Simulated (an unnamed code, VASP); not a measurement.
## One calculation of Pd, two programs

```
Pd
1.0
     0.00000    1.91932    1.91932
     1.91932    0.00000    1.91932
     1.91932    1.91932    0.00000
Pd
1
Direct
  0.00000 0.00000 0.00000
```

Alike in both runs: functional LDA; k mesh 18 × 18 × 18; occupations gaussian, width 0.1 eV; no spin polarisation.

The unnamed code relaxed the structure, and its values are those at the end. VASP's run is a single point on that final structure, the one shown.

|  | VASP | unnamed code |
| --- | --- | --- |
| version | VASP 6.6.1 | unnamed code |
| potentials or method | VASP PAW LDA potentials, release 64 (Pd), cutoff 500 eV | scalar-relativistic, plane waves, PAW |
| valence electrons in the cell | 10 | 18 |

The unnamed code gave:

| Quantity | Value |
| --- | --- |
| gap on the k mesh at the Fermi level (eV) | none |
| pressure (GPa) | 0.0 |

Question: What did VASP give for the same quantities?

Answer: gap on the k mesh at the Fermi level (eV): none; pressure (GPa): 0.4.

LDA's correlation is that of Perdew and Zunger in VASP and of Perdew and Wang (1992) in the unnamed code. A gap of «none» marks a metal or a gap that the smearing closes. VASP's potentials hold 10 valence electrons a cell and the unnamed code's 18, so a difference there can come from the potentials and not from the codes.

How long it took:

|  | unnamed code | VASP |
| --- | --- | --- |
| wall time | 5 s | not given |
| run on | 2 threads | 1 core |
| processor | AMD EPYC 7R13 (Zen 3) | Intel Xeon Platinum 8375C (Ice Lake) |
| launch command | `dft run input.yaml --threads 2 --pin off --max-ram 32768MiB --backend cpu --events-out ev --progress --plain --runs-dir out` | `mpirun -np 1 vasp_std > vasp.out` |

Each run was timed once on a shared host, so it is rough. The unnamed code's time covers its whole relaxation, of 6 steps. The unnamed code was a development build. These times show the scale of the cost.
